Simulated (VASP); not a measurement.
Here is a VASP 6.6.1 calculation.

Contents of INCAR:

```
SYSTEM = Li2S
ALGO = Normal ; EDIFF = 1E-6
ENCUT = 750 ; GGA = PE
GGA_COMPAT = .FALSE. ; ISIF = 2
ISMEAR = 0 ; LASPH = .TRUE.
LCHARG = .TRUE. ; LELF = .TRUE.
LREAL = .FALSE. ; LVHAR = .TRUE.
LWAVE = .FALSE. ; NBANDS = 13
NELM = 120 ; PREC = Accurate
SIGMA = 0.01
```

KPOINTS

```
k-points
0
G
  4 4 4
  0 0 0
```

File POSCAR:

```
Li2S
1.0
    0.0000000000      2.8452943747      2.8452943747
    2.8452943747      0.0000000000      2.8452943747
    2.8452943747      2.8452943747      0.0000000000
Li S
2 1
Direct
    0.2500000000      0.2500000000      0.2500000000
    0.7500000000      0.7500000000      0.7500000000
    0.0000000000      0.0000000000      0.0000000000
```

Potentials or basis: VASP PAW PBE potentials, release 64 (Li_sv, S).

Run with:

```bash
$ cat potpaw_PBE.64/Li_sv/POTCAR potpaw_PBE.64/S/POTCAR > POTCAR
$ mpirun -np 1 vasp_std > vasp.out
```

(1) Estimate the band gap on the k mesh.

(2) Predict the pressure.

Results:

(1) 3.38 eV, indirect (least direct gap 4.29 eV).

(2) 0.3 GPa.

Caveat: the k points lie up to 0.48 Å⁻¹ apart.

Cost: the PBE single point behind this (3 atoms in its input) took 23 s (wall time) on one MPI rank of Intel Xeon 8259CL. The host was shared with other jobs.
